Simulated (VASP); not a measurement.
Runs of VASP 6.6.1 on Na. The structure is that of space group Fd-3m (No. 227), or close to it. The cells are those of the table. This isn't the form of Na at room conditions, which is bcc.

| cell | gap on the mesh (eV) | pressure (GPa) |
| --- | --- | --- |
| a = 4.969 Å, angles 60.0°, 2 atoms | none | 0.5 |
| a = 4.085 Å, angles 60.0°, 2 atoms | none | (b) |
| a = 4.569 Å, angles 60.0°, 2 atoms | none | 2.4 |
| a = 4.341 Å, angles 60.0°, 2 atoms | none | 4.4 |
| a = 3.792 Å, angles 60.0°, 2 atoms | none | (a) |
| a = 4.777 Å, angles 60.0°, 2 atoms | none | 1.2 |

Alike in all rows: task single point; level LDA; potentials or basis VASP PAW LDA potentials, release 64 (Na_pv); no spin polarisation; k mesh 10 × 10 × 10; cutoff (eV) 520; smearing fermi-dirac 0.08 eV.

Fill in the values left out.

(a) 16.4; (b) 8.3.

Caveats: the cell stands under pressure (at least some runs).

A gap of «none» marks levels without a gap at the run's occupations.

Timing: 6 timed runs behind this (LDA single point; inputs of 2 atoms) took 14 to 38 s of wall time each (median 22 s), on one MPI rank of Intel Xeon Platinum 8275CL (Skylake/Cascade Lake). Launch command: `mpirun -np 1 vasp_std > vasp.out`. The hosts were shared with other jobs.
